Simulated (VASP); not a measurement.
# Al20O in VASP: a series of runs

The runs below take Al20O through single point, with LDA.

Everything below comes from runs of VASP 6.6.1. Logs are shortened: lines on timing, memory, paths and dates and some standing lists are left out, and cuts for length are marked.

**1. The cell of the first run**

The cell holds a slab with vacuum, 21 atoms: a = 8.100 Å, b = 5.728 Å, c = 16.728 Å, α = 90.00°, β = 90.00°, γ = 90.00°.

**2. Single point, LDA**

File INCAR:

```
SYSTEM = Al20O
PREC = Accurate ; ENCUT = 520
EDIFF = 1E-6 ; ISMEAR = 0
SIGMA = 0.1 ; LREAL = Auto
LASPH = .TRUE. ; NELM = 80
ALGO = Normal ; ISIF = 2
LWAVE = .FALSE. ; LCHARG = .FALSE.
NBANDS = 49
```

File KPOINTS:

```
regular mesh
0
G
  3 4 1
  0 0 0
```

File POSCAR:

```
Al20O
1.0
    8.1000000000      0.0000000000      0.0000000000
    0.0000000000      5.7275650000      0.0000000000
    0.0000000000      0.0000000000     16.7275650000
Al O
20 1
Direct
    0.0000000000      0.0000000000      0.0597816239
    0.5000000000      0.0000000000      0.0597816239
    0.0000000000      0.5000000873      0.0597816239
    0.5000000000      0.5000000873      0.0597816239
    0.2500000000      0.2499999564      0.1453823076
    0.7500000000      0.2499999564      0.1453823076
    0.2500000000      0.7500000436      0.1453823076
    0.7500000000      0.7500000436      0.1453823076
   -0.0044686420      0.0001848953      0.2210021004
    0.5009860494      0.0061092279      0.2266406976
    0.0062003704      0.5023555385      0.2284151339
    0.5029107407      0.5057054787      0.2235486755
    0.2582396296      0.2798698924      0.3155039601
    0.7586243210      0.2575370162      0.3051780699
    0.2572943210      0.7633453309      0.3171721646
    0.7563051852      0.7570611595      0.3044742017
   -0.0316349383      0.0123605756      0.3966469716
    0.5299767901      0.0108087817      0.3862106051
   -0.0251917284      0.5161072812      0.3912130666
    0.5156413580      0.5116514610      0.3833770187
    0.1859000000      1.0274905654      0.3722912450
```

Potentials or basis: VASP PAW LDA potentials, release 64 (Al, O).

On the command line:

```console
$ cat potpaw_LDA.64/Al/POTCAR potpaw_LDA.64/O/POTCAR > POTCAR
$ mpirun -np 1 vasp_std > vasp.out
```

OUTCAR:

```text
SYSTEM = Al20O
   PREC = Accurate
   ENCUT = 520
   EDIFF = 1E-6
   ISMEAR = 0
   LREAL = Auto
   LASPH = .TRUE.
   NELM = 80
   ISIF = 2

 ion  position               nearest neighbor table
   1  0.000  0.000  0.060-   9 2.70   3 2.86   6 2.86   7 2.86   8 2.86   5 2.86   3 2.86
   2  0.500  0.000  0.060-  10 2.79   4 2.86   6 2.86   7 2.86   8 2.86   5 2.86   4 2.86
   3  0.000  0.500  0.060-  11 2.82   1 2.86   8 2.86   7 2.86   6 2.86   5 2.86   1 2.86
   4  0.500  0.500  0.060-  12 2.74   2 2.86   8 2.86   7 2.86   6 2.86   5 2.86   2 2.86
   5  0.250  0.250  0.145-   9 2.81  11 2.81  10 2.82  12 2.84  13 2.85   7 2.86   1 2.86   2 2.86
                             3 2.86   4 2.86   7 2.86
   6  0.750  0.250  0.145-  14 2.67   9 2.76  12 2.80  10 2.80   8 2.86   2 2.86   1 2.86   4 2.86
                             3 2.86   8 2.86  11 2.89
   7  0.250  0.750  0.145-  11 2.80  12 2.80   9 2.81  10 2.85   5 2.86   4 2.86   3 2.86   2 2.86
                             1 2.86   5 2.86  15 2.88
   8  0.750  0.750  0.145-  16 2.66   9 2.76  12 2.77  10 2.84   6 2.86   4 2.86   3 2.86   2 2.86
                             1 2.86   6 2.86  11 2.87
   9  0.996  0.000  0.221-   1 2.70   6 2.76   8 2.76  16 2.76  14 2.80   5 2.81   7 2.81  11 2.86
                            11 2.88  17 2.95  15 2.99  13 3.10
  10  0.501  0.006  0.227-  18 2.68   2 2.79   6 2.80   5 2.82  16 2.83   8 2.84  15 2.85   7 2.85
                            14 2.86  12 2.86  12 2.87  13 2.92
  11  0.006  0.502  0.228-  19 2.74  14 2.76   7 2.80  16 2.80  13 2.81   5 2.81   3 2.82   9 2.86
[... 13 lines left out ...]
  18  0.530  0.011  0.386-  10 2.68  14 2.70  16 2.71  20 2.86  15 2.87  20 2.87  13 2.94
  19  0.975  0.516  0.391-  16 2.67  14 2.71  11 2.74  17 2.84  17 2.89  13 2.95  15 2.96
  20  0.516  0.512  0.383-  12 2.68  13 2.72  16 2.74  15 2.77  14 2.78  18 2.86  18 2.87
  21  0.186  0.027  0.372-  17 1.81  13 1.83  15 1.86

  LATTYP: Found a simple orthorhombic cell.
 ALAT       =     5.7275650000
 B/A-ratio  =     1.4142135445
 C/A-ratio  =     2.9205369123

  Lattice vectors:

 A1 = (   0.0000000000,  -5.7275650000,   0.0000000000)
 A2 = (   8.1000000000,   0.0000000000,   0.0000000000)
 A3 = (   0.0000000000,   0.0000000000,  16.7275650000)

Analysis of symmetry for initial positions (statically):
=====================================================================
 Subroutine PRICEL returns:
 Original cell was already a primitive cell.

 Routine SETGRP: Setting up the symmetry group for a
 simple orthorhombic supercell.

 Subroutine GETGRP returns: Found  1 space group operations
 (whereof  1 operations were pure point group operations)
 out of a pool of  8 trial point group operations.

The static configuration has the point symmetry C_1 .

Analysis of symmetry for dynamics (positions and initial velocities):
=====================================================================
 Subroutine PRICEL returns:
[... 142 lines left out ...]
   EMIN   =  10.00;   EMAX   =-10.00  energy-range for DOS
   EFERMI =   0.00;   METHOD = LEGACY
   ISMEAR =     0;   SIGMA  =   0.10  broadening in eV -4-tet -1-fermi 0-gaus
   EFERMI_NEDOS =   21; number of points for ismear=-14 and -15
   IALGO  =     38    algorithm
   IMIX   =      4    mixing-type and parameters
     AMIX     =   0.40;   BMIX     =  1.00
     AMIX_MAG =   1.60;   BMIX_MAG =  1.00
  volume/ion in A,a.u.               =      36.95       249.38
  Fermi-wavevector in a.u.,A,eV,Ry     =   0.719935  1.360481  7.051995  0.518307
  Thomas-Fermi vector in A             =   1.809259
   LORBIT       =      0    0 simple, 1 ext, 2 COOP (PROOUT), +10 PAW based schemes
   GGA     = CA    functional components
   LHFCALC =     F    Hartree Fock is set to
   AEXX    =    0.0000 exact exchange contribution
   IVDW    =     0    specifies the selected vdW correction
   LEPSILON=     F    determine dielectric tensor
   LRPA    =     F    only Hartree local field effects (RPA)
 non-spin polarized calculation
 Gauss-broadening in eV      SIGMA  =   0.10
  energy-cutoff  :      520.00
  volume of cell :      776.05
 maximum number of plane-waves:     20916
   NGX = 31   NGY = 21   NGZ = 63

 number of electron      65.9999999 magnetization

 Free energy of the ion-electron system (eV)
  ---------------------------------------------------
  ext. energy  EPLUGINS =         0.00000000
  ---------------------------------------------------
  free energy    TOTEN  =       -86.55343516 eV

  energy without entropy =      -86.51514924  energy(sigma->0) =      -86.53429220

 E-fermi :   1.1015     XC(G=0):  -5.6596

 val. band max:        1.0938624923   @ k =  -0.3333   0.2500   0.0000
 cond. band min:       1.1757896800   @ k =   0.3333   0.5000   0.0000
 fundamental gap:      0.0819271877
 Fermi energy:         1.1015149730

 k-point     1 :       0.0000    0.0000    0.0000
  band No.  band energies     occupation
      1     -19.2164      2.00000
      2      -9.5237      2.00000
      3      -7.7704      2.00000
      4      -7.7191      2.00000
      5      -7.1369      2.00000
      6      -6.5888      2.00000
[... 325 lines left out ...]
     44       3.2831      0.00000
     45       3.4096      0.00000
 [bands above 45 left out]

------------------------ aborting loop because EDIFF is reached ----------------------------------------

  FORCE on cell =-STRESS in cart. coord.  units (eV):
  Direction    XX          YY          ZZ          XY          YZ          ZX
  --------------------------------------------------------------------------------------
  -------------------------------------------------------------------------------------
  Total       -1.2498040    -13.3702800     -1.7654178      0.3201327     -0.6165085      0.3060647
  in kB       -2.5802675    -27.6034468     -3.6447716      0.6609260     -1.2728050      0.6318820
  external PRESSURE =     -11.2761620 kB  Pullay stress =       0.0000000 kB

 VOLUME and BASIS-vectors are now :
 -----------------------------------------------------------------------------
  energy-cutoff  :      520.00
  volume of cell :      776.05
      direct lattice vectors                 reciprocal lattice vectors
     8.100000000  0.000000000  0.000000000     0.123456790  0.000000000  0.000000000
     0.000000000  5.727565000  0.000000000     0.000000000  0.174594265  0.000000000
     0.000000000  0.000000000 16.727565000     0.000000000  0.000000000  0.059781564

 POSITION                                       TOTAL-FORCE (eV/Angst)
 -----------------------------------------------------------------------------------
      0.00000      0.00000      1.00000        -0.061290      0.005372      0.081993
      4.05000      0.00000      1.00000         0.102171     -0.004132      0.382845
      0.00000      2.86378      1.00000         0.003580     -0.016831      0.417544
      4.05000      2.86378      1.00000         0.019615      0.000627      0.257828
      2.02500      1.43189      2.43189        -0.068850     -0.061001     -0.035743
      6.07500      1.43189      2.43189        -0.052318     -0.037485     -0.500067
[... 13 lines left out ...]
      4.17669      2.93052      6.41296         0.008019      0.010095     -0.002848
      1.50579      0.15745      6.22753         0.068380     -0.259740     -0.104413
 -----------------------------------------------------------------------------------
    total drift:                                0.000264      0.007150     -0.004331

  FREE ENERGIE OF THE ION-ELECTRON SYSTEM (eV)
  ---------------------------------------------------
  free  energy   TOTEN  =       -86.5534351566 eV

  energy  without entropy=      -86.5151492419  energy(sigma->0) =      -86.53429220
```

OSZICAR:

```text
N       E                     dE             d eps       ncg     rms          rms(c)
DAV:   1     0.235762355911E+03    0.23576E+03   -0.21039E+04   686   0.992E+02
DAV:   2    -0.566058646391E+02   -0.29237E+03   -0.27571E+03   874   0.172E+02
DAV:   3    -0.918908833765E+02   -0.35285E+02   -0.34407E+02  1012   0.543E+01
DAV:   4    -0.933103209980E+02   -0.14194E+01   -0.14139E+01   884   0.122E+01
[... 15 lines left out ...]
DAV:  20    -0.865534198439E+02   -0.17099E-04   -0.26130E-05   876   0.253E-02    0.618E-03
DAV:  21    -0.865534295216E+02   -0.96778E-05   -0.13082E-05   771   0.136E-02    0.201E-03
DAV:  22    -0.865534341343E+02   -0.46126E-05   -0.13042E-06   612   0.464E-03    0.178E-03
DAV:  23    -0.865534351815E+02   -0.10472E-05   -0.53410E-07   563   0.242E-03    0.230E-03
DAV:  24    -0.865534351566E+02    0.24906E-07   -0.11691E-07   382   0.251E-03
   1 F= -.86553435E+02 E0= -.86534292E+02  d E =-.382859E-01
```

stdout:

```text
POSCAR found type information on POSCAR AlO
 POSCAR found :  2 types and      21 ions
 scaLAPACK will be used
 LDA part: xc-table for (Slater(with rela. corr.)+CA(PZ))
 , standard interpolation
 POSCAR, INCAR and KPOINTS ok, starting setup
 FFT: planning ... GRIDC
 FFT: planning ... GRID_SOFT
 FFT: planning ... GRID
 WAVECAR not read
 entering main loop
```

Run time: 7.2 min. Hardware: 1 thread of Intel Xeon 6975P-C (Granite Rapids), shared host; peak memory 0.62 GiB.

What came out:

```
Free energy            : -86.5534 eV
Largest force          : 0.555 eV/Å
Band gap on the k mesh : zero (bands 33 and 34 overlap by 0.40 eV)
```

Forces on the atoms (eV/Å):
```
Al  -0.061  0.005  0.082
Al   0.102 -0.004  0.383
Al   0.004 -0.017  0.418
Al   0.020  0.001  0.258
Al  -0.069 -0.061 -0.036
Al  -0.052 -0.037 -0.500
Al  -0.035  0.128 -0.028
Al  -0.042  0.108 -0.542
Al  -0.011  0.021 -0.009
Al   0.003 -0.007 -0.007
Al   0.011  0.023  0.005
Al   0.003  0.002  0.001
Al   0.021  0.053 -0.001
Al   0.007  0.020 -0.021
Al   0.013 -0.004  0.032
Al   0.030  0.004  0.007
Al  -0.094  0.028  0.053
Al   0.066  0.009 -0.004
Al   0.008 -0.021  0.017
Al   0.008  0.010 -0.003
O    0.068 -0.260 -0.104
```

Levels at points of the mesh, in eV from the Fermi level:
| k point | band 29 | band 30 | band 31 | band 32 | band 33 | band 34 | band 35 | band 36 | band 37 | band 38 |
| --- | --- | --- | --- | --- | --- | --- | --- | --- | --- | --- |
| (0.00, 0.00, 0.00) | -1.31 | -0.92 | -0.77 | -0.61 | -0.44 | -0.08 | 0.28 | 0.50 | 0.67 | 0.97 |
| (0.00, 0.50, 0.00) | -0.88 | -0.65 | -0.08 | 0.10 | 0.15 | 0.49 | 0.57 | 0.70 | 0.83 | 0.93 |

Caveat: there is no dipole correction, which matters where the two faces differ.

**3. Single point, LDA**

File INCAR:

```
PREC = Accurate ; ENCUT = 520
EDIFF = 1E-6 ; ISMEAR = 0
SIGMA = 0.1 ; LREAL = Auto
LASPH = T ; NELM = 80
ALGO = Normal ; ISIF = 2
LWAVE = F ; LCHARG = F
NBANDS = 49
```

File KPOINTS:

```
Automatic mesh
0
Gamma
  3 4 1
```

File POSCAR:

```
Al20O
1.0
    8.1000000000      0.0000000000      0.0000000000
    0.0000000000      5.7275650000      0.0000000000
    0.0000000000      0.0000000000     16.7275650000
Al O
20 1
Direct
    0.0000000000      0.0000000000      0.0597816239
    0.5000000000      0.0000000000      0.0597816239
    0.0000000000      0.5000000873      0.0597816239
    0.5000000000      0.5000000873      0.0597816239
    0.2500000000      0.2499999564      0.1453823076
    0.7500000000      0.2499999564      0.1453823076
    0.2500000000      0.7500000436      0.1453823076
    0.7500000000      0.7500000436      0.1453823076
    0.0000017284     -0.0077369702      0.2234295308
    0.4977785185      0.0065237147      0.2276716904
   -0.0002996296      0.4922966391      0.2259084930
    0.5025117284      0.5045507122      0.2230864444
    0.2557176543      0.2677912865      0.3115740994
    0.7539845679      0.2496519900      0.3105942796
    0.2521341975      0.7436999842      0.3104212119
    0.7444732099      0.7547570390      0.3055366995
   -0.0159481481      0.0013162662      0.3890171702
    0.5023881481      0.0047496624      0.3886000144
   -0.0205449383      0.5247500465      0.3864643180
    0.5093634568      0.5070715042      0.3848586450
    0.1838235802      1.1195762946      0.3975982757
```

Potentials or basis: VASP PAW LDA potentials, release 64 (Al, O).

On the command line:

```console
$ cat potpaw_LDA.64/Al/POTCAR potpaw_LDA.64/O/POTCAR > POTCAR
$ mpirun -np 1 vasp_std > vasp.out
```

Wall time 5.7 min (1 thread of Intel Xeon 6975P-C (Granite Rapids), shared host); peak memory 0.61 GiB.

It converged, with:

```yaml
Free_energy: -86.0557 eV
Largest_force: 0.521 eV/Å
Band_gap_on_the_k_mesh: zero (bands 33 and 34 overlap by 0.31 eV)
```

Forces in eV/Å, atoms in the order of the input:
```
Al  -0.043  0.078  0.241
Al   0.071 -0.094  0.362
Al  -0.003 -0.151  0.379
Al   0.049  0.044  0.192
Al  -0.114 -0.064 -0.166
Al  -0.062 -0.050 -0.289
Al   0.092 -0.023 -0.216
Al  -0.046  0.129 -0.503
Al   0.002  0.004  0.000
Al   0.002  0.006 -0.002
Al  -0.003  0.005 -0.007
Al   0.004  0.004  0.000
Al   0.034  0.064 -0.089
Al   0.002  0.006  0.005
Al  -0.002  0.011 -0.008
Al   0.003  0.014  0.007
Al  -0.069 -0.020  0.000
Al  -0.027  0.018  0.009
Al   0.008  0.015  0.004
Al   0.002  0.018  0.006
O    0.101 -0.012  0.075
```

Levels at points of the mesh, in eV from the Fermi level:
```tsv
k point	band 30	band 31	band 32	band 33	band 34	band 35	band 36	band 37
(0.00, 0.00, 0.00)	-0.90	-0.80	-0.65	-0.30	-0.06	0.39	0.55	0.75
(0.00, 0.50, 0.00)	-0.55	-0.05	0.15	0.20	0.58	0.65	0.82	0.93
```

Caveat: there is no dipole correction, which matters where the two faces differ.

**4. Single point, LDA**

File INCAR:

```
SYSTEM = Al20O
PREC = Accurate ; ENCUT = 520
EDIFF = 1E-6 ; ISMEAR = 0
SIGMA = 0.1 ; LREAL = Auto
LASPH = .TRUE. ; NELM = 80
ALGO = Normal ; ISIF = 2
LWAVE = .FALSE. ; LCHARG = .FALSE.
NBANDS = 49
```

File KPOINTS:

```
Automatic mesh
0
G
  3 4 1
  0 0 0
```

File POSCAR:

```
Al20O
1.0
    8.1000000000      0.0000000000      0.0000000000
    0.0000000000      5.7275650000      0.0000000000
    0.0000000000      0.0000000000     16.7275650000
Al O
20 1
Direct
    0.0000000000      0.0000000000      0.0597816239
    0.5000000000      0.0000000000      0.0597816239
    0.0000000000      0.5000000873      0.0597816239
    0.5000000000      0.5000000873      0.0597816239
    0.2500000000      0.2499999564      0.1453823076
    0.7500000000      0.2499999564      0.1453823076
    0.2500000000      0.7500000436      0.1453823076
    0.7500000000      0.7500000436      0.1453823076
    0.0017514815     -0.0083707474      0.2237086510
    0.5003629630      0.0056467277      0.2265113900
    0.0015295062      0.4928167555      0.2253578450
    0.5028300000      0.5030626453      0.2229118225
    0.2589919753      0.2551590423      0.3114092816
    0.7526240741      0.2498463134      0.3110091038
    0.2538303704      0.7404914654      0.3079991619
    0.7447022222      0.7511890306      0.3057822223
   -0.0120700000     -0.0172829117      0.3864276121
    0.5059974074      0.0009335555      0.3878661359
   -0.0036041975      0.4969658136      0.3868290454
    0.5092349383      0.5039293312      0.3851986825
    0.1454122222      1.1954615967      0.4015320221
```

On the command line:

```console
$ cat potpaw_LDA.64/Al/POTCAR potpaw_LDA.64/O/POTCAR > POTCAR
$ mpirun -np 1 vasp_std > vasp.out
```

Run time: 6.6 min. Hardware: 1 thread of Intel Xeon 6975P-C (Granite Rapids), shared host; peak memory 0.61 GiB.

It converged, with:

| Property | Result |
| --- | --- |
| Free energy | -86.5541 eV |
| Largest force | 1.498 eV/Å |
| Band gap on the k mesh | zero (bands 33 and 34 overlap by 0.30 eV) |

Forces on the atoms (eV/Å):
```
Al   0.011  0.118  0.285
Al   0.092 -0.089  0.292
Al   0.030 -0.164  0.368
Al   0.046  0.080  0.160
Al  -0.123 -0.029 -0.135
Al  -0.054 -0.056 -0.246
Al   0.113 -0.066 -0.227
Al  -0.084  0.062 -0.400
Al   0.038 -0.004  0.011
Al   0.059 -0.010 -0.054
Al   0.037  0.012 -0.031
Al   0.012 -0.021 -0.007
Al   0.116 -0.169 -0.079
Al  -0.027  0.009  0.026
Al   0.037 -0.037 -0.117
Al   0.009 -0.043  0.017
Al   0.046 -0.337 -0.124
Al   0.067 -0.047 -0.026
Al   0.382 -0.413  0.022
Al  -0.002 -0.036  0.022
O   -0.805  1.240  0.242
```

Levels at points of the mesh, in eV from the Fermi level:
```tsv
k point	band 29	band 30	band 31	band 32	band 33	band 34	band 35	band 36	band 37	band 38
(0.00, 0.00, 0.00)	-1.15	-1.00	-0.93	-0.67	-0.29	0.13	0.41	0.51	0.74	0.93
(0.00, 0.50, 0.00)	-0.85	-0.36	-0.05	0.12	0.23	0.51	0.60	0.87	0.89	0.98
```

Caveat: there is no dipole correction, which matters where the two faces differ.

**5. Overview**

| cell | gap on the mesh (eV) | largest force (eV/Å) |
| --- | --- | --- |
| as given, atomic positions A | none | 0.55 |
| as given, atomic positions B | none | 0.52 |
| as given, atomic positions C | none | 1.50 |

Alike in all rows: task single point; level LDA; potentials or basis VASP PAW LDA potentials, release 64 (Al, O); no spin polarisation; k mesh 3 × 4 × 1; cutoff (eV) 520; smearing gaussian 0.1 eV.

Caveats: there is no dipole correction, which matters where the two faces differ.

Total energies depend on the potentials used, so only differences within one code and one set of settings carry meaning.

The gap in the log of VASP goes by the Fermi energy; the results here count the filled bands.